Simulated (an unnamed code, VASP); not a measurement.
## RuRh: VASP beside the unnamed code

INCAR

```
SYSTEM = RuRh
ALGO = Normal
DIPOL = 0.5 0.5 0.493
EDIFF = 1E-6
ENCUT = 400
GGA = PE
GGA_COMPAT = .FALSE.
IDIPOL = 3
ISIF = 2
ISMEAR = 1
IVDW = 12
LASPH = .TRUE.
LCHARG = .FALSE.
LDIPOL = .TRUE.
LREAL = .FALSE.
LWAVE = .FALSE.
NBANDS = 68
NELM = 120
NELMDL = -8
PREC = Accurate
SIGMA = 0.1
```

File KPOINTS:

```
k-points
0
G
  15 15 1
  0 0 0
```

Contents of POSCAR:

```
RuRh
1.0
    2.7197522748      0.0000000000      0.0000000000
   -1.3598761374      2.3553745620      0.0000000000
    0.0000000000      0.0000000000     27.3788252951
Ru Rh
4 4
Direct
    0.3333333333      0.6666666667      0.2191474592
    0.6666666667      0.3333333333      0.2948720877
    0.3333333333      0.6666666667      0.3733225072
    0.6666666667      0.3333333333      0.4513199484
    0.3333333333      0.6666666667      0.5307448999
    0.0000000000      1.0000000000      0.6127307842
    0.6666666667      0.3333333333      0.6925279840
    0.3333333333      0.6666666667      0.7714253876
```

Input for the unnamed code:

```yaml
crystal:
  lattice:
    - [2.7197522748, 0.0, 0.0]
    - [-1.3598761374, 2.355374562, 0.0]
    - [0.0, 0.0, 27.3788252951]
  atoms:
    - { symbol: Ru, position: [0.3333333333, 0.6666666667, 0.2191474592] }
    - { symbol: Ru, position: [0.6666666667, 0.3333333333, 0.2948720877] }
    - { symbol: Ru, position: [0.3333333333, 0.6666666667, 0.3733225072] }
    - { symbol: Ru, position: [0.6666666667, 0.3333333333, 0.4513199484] }
    - { symbol: Rh, position: [0.3333333333, 0.6666666667, 0.5307448999] }
    - { symbol: Rh, position: [0.0, 1.0, 0.6127307842] }
    - { symbol: Rh, position: [0.6666666667, 0.3333333333, 0.692527984] }
    - { symbol: Rh, position: [0.3333333333, 0.6666666667, 0.7714253876] }
basis:
  ecutwfc: 420
kpoints:
  mp_grid: { grid: [15, 15, 1] }
hamiltonian:
  xc: pbe
  dispersion: d3bj
  pseudopotentials: { kind: paw, paw: { folder: soft_1 } }
scf:
  occupations: { method: methfessel_paxton, width: 0.1 }
  n_extra_bands: 10
  max_iter: 160
output:
  forces: true
  eigenvalues: true
  write_density: true
  write_potential: true
  elf: true
  volumetric_format: npy
efield:
  axis: 3
  dipole_correction: true
```

Alike in both runs: task single point; functional PBE; dispersion D3(BJ); k mesh 15 × 15 × 1; occupations methfessel-paxton of order 1, width 0.1 eV; no spin polarisation.

```csv
,VASP,unnamed code
version,VASP 6.6.1,unnamed code
potentials or method,"VASP PAW PBE potentials, release 64 (Ru_pv, Rh_pv), cutoff 400 eV","scalar-relativistic, plane waves, PAW"
valence electrons in the cell,116,132
```

The unnamed code gave:

| Quantity | Value |
| --- | --- |
| gap on the k mesh at the Fermi level (eV) | none |
| rms of the force components (eV/Å) | 0.057 |

Q: Estimate VASP's values.

A: gap on the k mesh at the Fermi level (eV): none; rms of the force components (eV/Å): 0.055.

Atom by atom the forces differ by 0.003 eV/Å (rms over components). A gap of «none» marks a metal or a gap that the smearing closes. VASP's potentials hold 116 valence electrons a cell and the unnamed code's 132, so a difference there can come from the potentials and not from the codes. The unnamed code's warnings: vacuum density over bound, xc potential rough in thin density.

How long it took:

- unnamed code: 23 s of wall time on 4 threads of an Intel Xeon at 2.5 GHz (Skylake/Cascade Lake), started by `dft run input.yaml --threads 4 --pin off --max-ram 10240MiB --backend cpu --events-out ev --progress --plain --runs-dir out`.

Each run was timed once on a shared host, so it is rough. A time includes anything else that the run computed. The unnamed code was a development build. These times show the scale of the cost.
